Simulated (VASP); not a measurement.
InSe: single point with RPBE+D3(BJ)

InSe:

```xyz
4
Lattice="2.0392 1.1773 8.6055 -2.0392 1.1773 8.6055 0.0000 -2.3547 8.6055" Properties=species:S:1:pos:R:3 pbc="T T T"
In    0.0000    0.0000   22.9406
In    0.0000    0.0000    0.0000
Se    0.0000    0.0000    4.4379
Se    0.0000    0.0000    9.9007
```

```json
{"Program": "VASP 6.6.1", "Task": "single point", "Functional": "RPBE", "Dispersion": "D3(BJ)", "Potentials or basis": "VASP PAW PBE potentials, release 64 (In_d, Se)", "Cutoff": "520 eV", "k mesh": "8 × 8 × 8", "Occupations": "fermi-dirac, width 0.05 eV", "Spin": "no spin polarisation"}
```

```yaml
Pressure: -6.5 GPa
Largest_force: 0.380 eV/Å
Band_gap_on_the_k_mesh: 0.42 eV
Dispersion_energy_per_atom: -1.275 eV
```

Forces in eV/Å, atoms in the order of the input:
```
In   0.000  0.000  0.145
In   0.000  0.000 -0.113
Se   0.000  0.000  0.348
Se   0.000  0.000 -0.380
```

Stress tensor (GPa, compression positive):
```
-6.80  0.00  0.00
 0.00 -6.80  0.00
 0.00  0.00 -5.95
```

Levels at points of the mesh, in eV from the valence-band top:
| k point | band 16 | band 17 | band 18 | band 19 | band 20 | band 21 | band 22 | band 23 |
| --- | --- | --- | --- | --- | --- | --- | --- | --- |
| (0.00, 0.00, 0.00) | -1.24 | -1.24 | -1.15 | -1.15 | 1.60 | 2.10 | 4.37 | 4.37 |
| (0.50, 0.00, 0.00) | -2.19 | -2.17 | -2.08 | -1.53 | 1.34 | 1.92 | 3.72 | 4.01 |
| (0.50, 0.50, 0.00) | -2.45 | -2.31 | -1.92 | -1.37 | 1.22 | 2.02 | 3.42 | 3.72 |
| (0.50, 0.50, 0.50) | -1.30 | -1.09 | -1.09 | 0.00 | 0.42 | 2.19 | 4.30 | 4.30 |

Wall time 12 min on 1 thread of AMD EPYC 9R45 96-Core Processor (Zen 5), on a shared host, peak memory 0.7 GiB.

Caveat: the cell stands under tension; the dispersion term is far too large for a dense solid, which distorts pressure and volume; the PAW data sets were made with another functional, which shifts forces and pressure a little; spin-orbit coupling is left out, which moves the levels of the heavy elements. A k mesh can miss the band edges.
